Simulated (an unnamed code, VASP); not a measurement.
**Mo in VASP and in the unnamed code**

```
Mo
1.0
     2.69431    0.00000    0.00000
    -0.89810    2.54022    0.00000
     0.00000    0.00000   24.79960
Mo
5
Direct
  0.00000 0.00000 0.32624
  0.50000 0.50000 0.41083
  0.00000 0.00000 0.50000
  0.50000 0.50000 0.58917
  0.00000 0.00000 0.67376
```

Alike in both runs: task single point; functional LDA; k mesh 13 × 13 × 1; occupations fermi-dirac, width 0.05 eV; no spin polarisation.

|  | VASP | unnamed code |
| --- | --- | --- |
| version | VASP 6.6.1 | unnamed code |
| potentials or method | VASP PAW LDA potentials, release 64 (Mo_sv) | PAW with the unnamed code's default frozen-core files, scalar-relativistic |
| plane-wave cutoff (eV) | 520 | 420 |
| valence electrons in the cell | 70 | 70 |

VASP gave:

| Item | Value |
| --- | --- |
| rms of the force components (eV/Å) | 0.026 |

**Question.** What did the unnamed code give for the same quantities?

**Answer.** rms of the force components (eV/Å): 0.002.

LDA's correlation is that of Perdew and Zunger in VASP and of Perdew and Wang (1992) in the unnamed code. Atom by atom the forces differ by 0.026 eV/Å (rms over components).

Run times:

- unnamed code: 95 s of wall time on 2 threads of an Arm Neoverse V1, started by `dft run input.yaml --threads 2 --pin off --max-ram 4096MiB --backend cpu --events-out ev --progress --plain --runs-dir out`.

Each time is that of a single run on a shared host, so it is rough. A time includes anything else that the run computed. The unnamed code was a development build.
